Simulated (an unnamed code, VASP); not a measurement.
Two plane-wave programs on In2O3

INCAR

```
SYSTEM = In2O3
PREC = Accurate
ENCUT = 520
EDIFF = 1E-6
ISMEAR = 0
SIGMA = 0.01
LREAL = .False.
LASPH = .True.
NELM = 80
ALGO = Normal
ISIF = 2
LWAVE = .False.
LCHARG = .True.
GGA = PE
LELF = .True.
LVHAR = .True.
NBANDS = 30
```

KPOINTS

```
regular mesh
0
Gamma
  9 9 4
  0 0 0
```

The input POSCAR:

```
In2O3
1.0
    3.3641514994      0.0000000000      0.0000000000
   -1.6820757497      2.9134406606      0.0000000000
    0.0000000000      0.0000000000      6.2343755667
In O
2 3
Direct
    0.3333333333      0.6666666667      0.2315476735
    0.6666666667      0.3333333333      0.7684523265
    0.0000000000      0.0000000000      0.0000000000
    0.3333333333      0.6666666667      0.6577844869
    0.6666666667      0.3333333333      0.3422155131
```

Input for the unnamed code:

```yaml
crystal:
  lattice:
    - [3.3641514994, 0.0, 0.0]
    - [-1.6820757497, 2.9134406606, 0.0]
    - [0.0, 0.0, 6.2343755667]
  atoms:
    - { symbol: In, position: [0.3333333333, 0.6666666667, 0.2315476735] }
    - { symbol: In, position: [0.6666666667, 0.3333333333, 0.7684523265] }
    - { symbol: O, position: [0.0, 0.0, 0.0] }
    - { symbol: O, position: [0.3333333333, 0.6666666667, 0.6577844869] }
    - { symbol: O, position: [0.6666666667, 0.3333333333, 0.3422155131] }
kpoints:
  mp_grid: { grid: [9, 9, 4] }
hamiltonian:
  xc: pbe
scf:
  occupations: { method: fixed }
  n_extra_bands: 5
output:
  forces: true
  stress: true
  eigenvalues: true
```

Alike in both runs: task single point; functional PBE; k mesh 9 × 9 × 4; no spin polarisation.

```csv
,VASP,unnamed code
version,VASP 6.6.1,unnamed code
potentials or method,"VASP PAW PBE potentials, release 64 (In_d, O)","plane waves, PAW"
plane-wave cutoff (eV),520,420
occupations,"gaussian, width 0.01 eV",fixed
valence electrons in the cell,44,44
```

```tsv
	VASP	unnamed code	unnamed code less VASP
gap on the k mesh at the Fermi level (eV)	0.93	0.95	+0.019
pressure (GPa)	11.4	10.9	-0.53
traceless stress, the component that is largest in VASP (GPa)	-3.77	-3.39	+0.384
rms of the force components (eV/Å)	0.168	0.160	-0.0080
```

Atom by atom the forces differ by 0.009 eV/Å (rms over components).

How long it took:

|  | unnamed code | VASP |
| --- | --- | --- |
| wall time | 2.3 s | not given |
| run on | 2 threads | 1 core |
| processor | Arm Neoverse V1 | Intel Xeon Platinum 8488C (Sapphire Rapids) |
| launch command | `dft run input.yaml --threads 2 --pin off --max-ram 3686MiB --backend cpu --events-out ev --progress --plain --runs-dir out` | `mpirun -np 1 vasp_std > vasp.out` |

Each run was timed once on a host shared with other jobs, which can slow it. A time includes anything else that the run computed. The unnamed code was a development build.
